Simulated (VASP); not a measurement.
# Cu2As3 in VASP: further runs

The runs below take Cu2As3 through single point, with PBE.

All numbers are computed with VASP 6.6.1; they aren't measurements. Logs are shortened: lines on timing, memory, paths and dates and some standing lists are left out, and cuts for length are marked.

### Step 1. The cell of the first run

The structure is trigonal, space group P-3m1 (No. 164). Conventional cell: a = 4.137 Å, b = 4.137 Å, c = 6.210 Å, α = 90.00°, β = 90.00°, γ = 120.00°. Within 3.3 Å of As (site symmetry 3m) lie 4 Cu at 2.53 to 2.68 Å and 6 As at 3.02 to 3.23 Å. Within 3.6 Å of As (site symmetry -3m) lie 6 Cu at 2.74 Å and 6 As at 3.23 Å. Cu (site symmetry 3m) has 7 As at 2.53 to 2.74 Å within 3.3 Å.

### Step 2. Single point, PBE

INCAR

```
SYSTEM = Cu2As3
PREC     = Accurate       ! precision mode
ENCUT    = 520            ! plane-wave cutoff, eV
EDIFF    = 1E-6           ! SCF threshold, eV
ISMEAR   = -1             ! smearing method
SIGMA    = 0.05           ! smearing width, eV
LREAL    = .False.        ! projectors in reciprocal space
LASPH    = .True.         ! aspherical terms in the spheres
NELM     = 100            ! most SCF steps
ALGO     = Normal         ! electronic algorithm
ISIF     = 2              ! what is computed and relaxed
LWAVE    = .False.        ! write WAVECAR
LCHARG   = .False.        ! write CHGCAR
GGA      = PE             ! functional
NBANDS   = 26             ! bands
```

KPOINTS

```
regular mesh
0
Gamma
  8 8 5
  0 0 0
```

POSCAR

```
Cu2As3
1.0
    4.1369086806      0.0000000000      0.0000000000
   -2.0684543403      3.5826680106      0.0000000000
    0.0000000000      0.0000000000      6.2096582465
As Cu
3 2
Direct
    0.6666666667      0.3333333333      0.6493380000
    0.3333333333      0.6666666667      0.3506620000
    0.0000000000      0.0000000000      0.0000000000
    0.6666666667      0.3333333333      0.2169690000
    0.3333333333      0.6666666667      0.7830310000
```

Potentials or basis: VASP PAW PBE potentials, release 64 (As, Cu).

Run with:

```
$ cat potpaw_PBE.64/As/POTCAR potpaw_PBE.64/Cu/POTCAR > POTCAR
$ mpirun -np 1 vasp_std > vasp.out
```

OUTCAR:

```text
SYSTEM = Cu2As3
   PREC = Accurate
   ENCUT = 520
   EDIFF = 1E-6
   ISMEAR = -1
   LREAL = .False.
   LASPH = .True.
   NELM = 100
   ISIF = 2
   GGA = PE

 ion  position               nearest neighbor table
   1  0.667  0.333  0.649-   5 2.53   5 2.53   5 2.53   4 2.68
   2  0.333  0.667  0.351-   4 2.53   4 2.53   4 2.53   5 2.68
   3  0.000  0.000  0.000-   4 2.74   5 2.74   4 2.74   5 2.74   4 2.74   5 2.74
   4  0.667  0.333  0.217-   2 2.53   2 2.53   2 2.53   1 2.68   3 2.74   3 2.74   3 2.74
   5  0.333  0.667  0.783-   1 2.53   1 2.53   1 2.53   2 2.68   3 2.74   3 2.74   3 2.74

  LATTYP: Found a hexagonal cell.
 ALAT       =     4.1369086806
 C/A-ratio  =     1.5010382694

  Lattice vectors:

 A1 = (   4.1369086806,   0.0000000000,   0.0000000000)
 A2 = (  -2.0684543403,   3.5826680106,   0.0000000000)
 A3 = (   0.0000000000,   0.0000000000,   6.2096582465)

Analysis of symmetry for initial positions (statically):
=====================================================================
 Subroutine PRICEL returns:
 Original cell was already a primitive cell.

 Routine SETGRP: Setting up the symmetry group for a
 hexagonal supercell.

 Subroutine GETGRP returns: Found 12 space group operations
 (whereof 12 operations were pure point group operations)
 out of a pool of 24 trial point group operations.

The static configuration has the point symmetry D_3d.

Analysis of symmetry for dynamics (positions and initial velocities):
=====================================================================
 Subroutine PRICEL returns:
 Original cell was already a primitive cell.

 Routine SETGRP: Setting up the symmetry group for a
 hexagonal supercell.

 Subroutine GETGRP returns: Found 12 space group operations
 (whereof 12 operations were pure point group operations)
 out of a pool of 24 trial point group operations.

The dynamic configuration has the point symmetry D_3d.

 Subroutine INISYM returns: Found 12 space group operations
 (whereof 12 operations are pure point group operations),
 and found     1 'primitive' translations

----------------------------------------------------------------------------------------

                                     Primitive cell

  volume of cell :      92.0344

  direct lattice vectors                    reciprocal lattice vectors
     4.136908681  0.000000000  0.000000000     0.241726390  0.139560796  0.000000000
    -2.068454340  3.582668011  0.000000000     0.000000000  0.279121592  0.000000000
     0.000000000  0.000000000  6.209658247     0.000000000  0.000000000  0.161039458

  length of vectors
     4.136908681  4.136908681  6.209658247     0.279121592  0.279121592  0.161039458

  position of ions in fractional coordinates (direct lattice)
     0.666666667  0.333333333  0.649338000
     0.333333333  0.666666667  0.350662000
     0.000000000  0.000000000  0.000000000
     0.666666667  0.333333333  0.216969000
     0.333333333  0.666666667  0.783031000

  ion indices of the primitive-cell ions
   primitive index   ion index
                 1           1
                 2           2
                 3           3
                 4           4
                 5           5

----------------------------------------------------------------------------------------

 KPOINTS: regular mesh

Automatic generation of k-mesh.
 Grid dimensions read from file:
 generate k-points for:    8    8    5

 Generating k-lattice:

  Cartesian coordinates                     Fractional coordinates (reciprocal lattice)
     0.030215799  0.017445100  0.000000000     0.125000000 -0.000000000  0.000000000
     0.000000000  0.034890199  0.000000000     0.000000000  0.125000000  0.000000000
     0.000000000  0.000000000  0.032207892     0.000000000  0.000000000  0.200000000

  Length of vectors
     0.034890199  0.034890199  0.032207892

  Shift w.r.t. Gamma in fractional coordinates (k-lattice)
     0.000000000  0.000000000  0.000000000

 Subroutine IBZKPT returns following result:
 ===========================================

 Found     40 irreducible k-points:

 Following reciprocal coordinates:
            Coordinates               Weight
  0.000000  0.000000  0.000000      1.000000
  0.125000  0.000000  0.000000      6.000000
  0.250000  0.000000  0.000000      6.000000
  0.375000  0.000000  0.000000      6.000000
  0.500000  0.000000  0.000000      3.000000
  0.125000  0.125000  0.000000      6.000000
[... 16 lines left out ...]
 -0.125000  0.500000  0.200000     12.000000
  0.250000  0.250000  0.200000     12.000000
 [... further k-points ...]
   k-points           NKPTS =     40   k-points in BZ     NKDIM =     40   number of bands    NBANDS=     26
   number of dos      NEDOS =    301   number of ions     NIONS =      5
   total plane-waves  NPLWV =  49152
   dimension x,y,z NGX =    32 NGY =   32 NGZ =   48
   dimension x,y,z NGXF=    64 NGYF=   64 NGZF=   96
   ions per type =               3   2
   NGX,Y,Z   is equivalent  to a cutoff of  12.86, 12.86, 12.85 a.u.
   NGXF,Y,Z  is equivalent  to a cutoff of  25.72, 25.72, 25.70 a.u.
 SYSTEM =  Cu2As3
   PREC   = accura    normal or accurate (medium, high low for compatibility)
   ISTART =      0    job   : 0-new  1-cont  2-samecut
   ICHARG =      2    charge: 1-file 2-atom 10-const
   ISPIN  =      1    spin polarized calculation?
   LNONCOLLINEAR =      F non collinear calculations
   LSORBIT =      F    spin-orbit coupling
   LASPH  =      T    aspherical Exc in radial PAW
   ENCUT  =  520.0 eV  38.22 Ry    6.18 a.u.   7.69  7.69 11.55*2*pi/ulx,y,z
   NELM   =    100;   NELMIN=  2; NELMDL= -5     # of ELM steps
   EDIFF  = 0.1E-05   stopping-criterion for ELM
   LREAL  =      F    real-space projection
   EDIFFG = 0.1E-04   stopping-criterion for IOM
   NSW    =      0    number of steps for IOM
   IBRION =     -1    ionic relax: 0-MD 1-quasi-New 2-CG
   NFREE  =      0    steps in history (QN), initial steepest desc. (CG)
   ISIF   =      2    stress and relaxation
   ISYM   =      2    0-nonsym 1-usesym 2-fastsym
   POTIM  = 0.5000    time-step for ionic-motion
   TEBEG  =    0.0;   TEEND  =   0.0 temperature during run
   PSTRESS=    0.0 pullay stress
   NELECT =      37.0000    total number of electrons
   NUPDOWN=      -1.0000    fix difference up-down
   EMIN   =  10.00;   EMAX   =-10.00  energy-range for DOS
   EFERMI =   0.00;   METHOD = LEGACY
   ISMEAR =    -1;   SIGMA  =   0.05  broadening in eV -4-tet -1-fermi 0-gaus
   EFERMI_NEDOS =   21; number of points for ismear=-14 and -15
   IALGO  =     38    algorithm
   IMIX   =      4    mixing-type and parameters
     AMIX     =   0.40;   BMIX     =  1.00
     AMIX_MAG =   1.60;   BMIX_MAG =  1.00
  volume/ion in A,a.u.               =      18.41       124.22
  Fermi-wavevector in a.u.,A,eV,Ry     =   1.208255  2.283271 19.862882  1.459881
  Thomas-Fermi vector in A             =   2.343868
   LORBIT       =      0    0 simple, 1 ext, 2 COOP (PROOUT), +10 PAW based schemes
   GGA     = PE    functional components
   LHFCALC =     F    Hartree Fock is set to
   AEXX    =    0.0000 exact exchange contribution
   IVDW    =     0    specifies the selected vdW correction
   LEPSILON=     F    determine dielectric tensor
   LRPA    =     F    only Hartree local field effects (RPA)
 non-spin polarized calculation
  energy-cutoff  :      520.00
  volume of cell :       92.03
 maximum number of plane-waves:      2537
 NGX is ok and might be reduce to    32
   NGX = 15   NGY = 15   NGZ = 23

 number of electron      37.0000005 magnetization

 Free energy of the ion-electron system (eV)
  ---------------------------------------------------
  ext. energy  EPLUGINS =         0.00000000
  ---------------------------------------------------
  free energy    TOTEN  =       -20.58518140 eV

  energy without entropy =      -20.56944459  energy(sigma->0) =      -20.57731300

 E-fermi :   5.5164     XC(G=0): -10.5733

 val. band max:        5.5149048144   @ k =   0.0000   0.1250   0.4000
 cond. band min:       5.5228513642   @ k =   0.5000   0.0000   0.0000
 fundamental gap:      0.0079465498
 Fermi energy:         5.5163547135

 k-point     1 :       0.0000    0.0000    0.0000
  band No.  band energies     occupation
      1      -7.9307      2.00000
      2      -4.9736      2.00000
      3      -4.8003      2.00000
      4       1.3353      2.00000
      5       1.3353      2.00000
      6       1.4459      2.00000
[... 18 lines left out ...]
     25      10.9030      0.00000
     26      11.0275      0.00000

 k-point     2 :       0.1250    0.0000    0.0000
  band No.  band energies     occupation
      1      -7.7840      2.00000
      2      -4.9351      2.00000
      3      -4.7550      2.00000
      4       0.9090      2.00000
      5       1.1451      2.00000
      6       1.3514      2.00000
[... 18 lines left out ...]
     25      10.7747      0.00000
     26      10.8595      0.00000

 k-point     3 :       0.2500    0.0000    0.0000
  band No.  band energies     occupation
      1      -7.3572      2.00000
      2      -4.8996      2.00000
      3      -4.6712      2.00000
      4       0.1243      2.00000
      5       0.8178      2.00000
      6       1.3938      2.00000
[... 18 lines left out ...]
     25      11.4489      0.00000
     26      12.1661      0.00000

 k-point     4 :       0.3750    0.0000    0.0000
  band No.  band energies     occupation
      1      -6.7026      2.00000
      2      -5.1722      2.00000
      3      -4.5731      2.00000
      4      -0.1582      2.00000
      5       0.6246      2.00000
      6       1.2607      2.00000
[... 18 lines left out ...]
     25      12.9467      0.00000
     26      12.9834      0.00000
[... 496 lines left out ...]
      1      -6.1386      2.00000
      2      -5.5472      2.00000
      3      -4.5683      2.00000
      4      -0.6584      2.00000
      5       0.7251      2.00000
      6       1.1805      2.00000
[... 18 lines left out ...]
     25      12.2201      0.00000
     26      13.3157      0.00000

 k-point    23 :      -0.1250    0.5000    0.2000
  band No.  band energies     occupation
      1      -6.2154      2.00000
      2      -5.1924      2.00000
      3      -4.9228      2.00000
      4      -0.1692      2.00000
      5       0.5137      2.00000
      6       1.0680      2.00000
[... 18 lines left out ...]
     25      12.4134      0.00000
     26      12.9768      0.00000

 k-point    24 :       0.2500    0.2500    0.2000
  band No.  band energies     occupation
      1      -6.2588      2.00000
      2      -5.2431      2.00000
      3      -4.7718      2.00000
      4      -0.2738      2.00000
      5       0.6545      2.00000
      6       0.9073      2.00000
[... 18 lines left out ...]
     25      12.3207      0.00000
     26      13.2185      0.00000

 [... further k-points ...]
[... 5 lines left out ...]
  --------------------------------------------------------------------------------------
  -------------------------------------------------------------------------------------
  Total       -2.3206323     -2.3206323     -1.9839151     -0.0000000     -0.0000000     -0.0000000
  in kB      -40.3986381    -40.3986381    -34.5369083     -0.0000000     -0.0000000     -0.0000000
  external PRESSURE =     -38.4447282 kB  Pullay stress =       0.0000000 kB

 VOLUME and BASIS-vectors are now :
 -----------------------------------------------------------------------------
  energy-cutoff  :      520.00
  volume of cell :       92.03
      direct lattice vectors                 reciprocal lattice vectors
     4.136908681  0.000000000  0.000000000     0.241726390  0.139560796  0.000000000
    -2.068454340  3.582668011  0.000000000     0.000000000  0.279121592  0.000000000
     0.000000000  0.000000000  6.209658247     0.000000000  0.000000000  0.161039458

 POSITION                                       TOTAL-FORCE (eV/Angst)
 -----------------------------------------------------------------------------------
      2.06845      1.19422      4.03217        -0.000000      0.000000     -0.021415
     -0.00000      2.38845      2.17749        -0.000000      0.000000      0.021415
      0.00000      0.00000      0.00000         0.000000      0.000000      0.000000
      2.06845      1.19422      1.34730        -0.000000     -0.000000      0.039803
     -0.00000      2.38845      4.86235         0.000000      0.000000     -0.039803
 -----------------------------------------------------------------------------------
    total drift:                                0.000000      0.000000     -0.000000

  FREE ENERGIE OF THE ION-ELECTRON SYSTEM (eV)
  ---------------------------------------------------
  free  energy   TOTEN  =       -20.5851814000 eV

  energy  without entropy=      -20.5694445935  energy(sigma->0) =      -20.57731300
```

It took 1.8 min on 1 thread of Intel Xeon Platinum 8259CL at 2.50GHz (Skylake/Cascade Lake), shared host; peak memory 0.25 GiB.

What came out:

| Property | Result |
| --- | --- |
| Free energy | -20.5852 eV |
| Pressure | -3.8 GPa |
| Largest force | 0.040 eV/Å |

Forces on the atoms (eV/Å):
```
As   0.000  0.000 -0.021
As   0.000  0.000  0.021
As   0.000  0.000  0.000
Cu   0.000  0.000  0.040
Cu   0.000  0.000 -0.040
```

### Step 3. Single point, PBE (atoms moved at random)

INCAR

```
PREC = Accurate ; ENCUT = 520
EDIFF = 1E-6 ; ISMEAR = -1
SIGMA = 0.05 ; LREAL = F
LASPH = T ; NELM = 100
ALGO = Normal ; ISIF = 2
LWAVE = F ; LCHARG = F
GGA = PE ; NBANDS = 26
```

KPOINTS

```
Automatic mesh
0
Gamma
  8 8 5
```

POSCAR

```
Cu2As3
1.0
    4.0573329303      0.0000000000      0.0000000000
   -2.0286664652      3.5137533893      0.0000000000
    0.0000000000      0.0000000000      6.0902120000
As Cu
3 2
Direct
    0.6697570000      0.3239680000      0.6524380000
    0.3304380000      0.6673450000      0.3541020000
   -0.0076620000     -0.0126160000      0.0010580000
    0.6688790000      0.3375480000      0.2151200000
    0.3251800000      0.6672070000      0.7794190000
```

Potentials or basis: VASP PAW PBE potentials, release 64 (As, Cu).

Run with:

```
$ cat potpaw_PBE.64/As/POTCAR potpaw_PBE.64/Cu/POTCAR > POTCAR
$ mpirun -np 1 vasp_std > vasp.out
```

Run time: 7.1 min. Hardware: 1 thread of Intel Xeon Platinum 8259CL at 2.50GHz (Skylake/Cascade Lake), shared host; peak memory 0.42 GiB.

The run converged. Its results:

| Property | Result |
| --- | --- |
| Free energy | -20.6163 eV |
| Pressure | 1.1 GPa |
| Largest force | 0.338 eV/Å |

Forces on the atoms (eV/Å):
```
As  -0.257  0.133 -0.128
As   0.077  0.029 -0.074
As  -0.008  0.046  0.025
Cu  -0.070 -0.077  0.002
Cu   0.259 -0.130  0.174
```

Stress tensor (GPa, compression positive):
```
 0.64  0.60  0.35
 0.60  1.20 -0.22
 0.35 -0.22  1.42
```

Levels at points of the mesh, in eV from the Fermi level:
| k point | band 15 | band 16 | band 17 | band 18 | band 19 | band 20 | band 21 | band 22 | band 23 | band 24 |
| --- | --- | --- | --- | --- | --- | --- | --- | --- | --- | --- |
| (0.00, 0.00, 0.00) | -1.44 | -0.91 | -0.74 | 0.02 | 0.05 | 1.22 | 1.27 | 1.82 | 4.19 | 4.61 |
| (0.50, 0.00, 0.00) | -3.18 | -2.75 | -2.65 | -0.11 | 0.15 | 0.69 | 1.05 | 1.20 | 3.42 | 7.28 |
| (0.00, 0.50, 0.00) | -3.18 | -2.77 | -2.65 | -0.10 | 0.16 | 0.68 | 1.06 | 1.19 | 3.44 | 7.24 |
| (0.50, 0.50, 0.00) | -3.18 | -2.78 | -2.64 | -0.05 | 0.09 | 0.67 | 1.00 | 1.21 | 3.41 | 7.31 |

Caveat: the cell differs from its parent crystal (atoms moved at random).
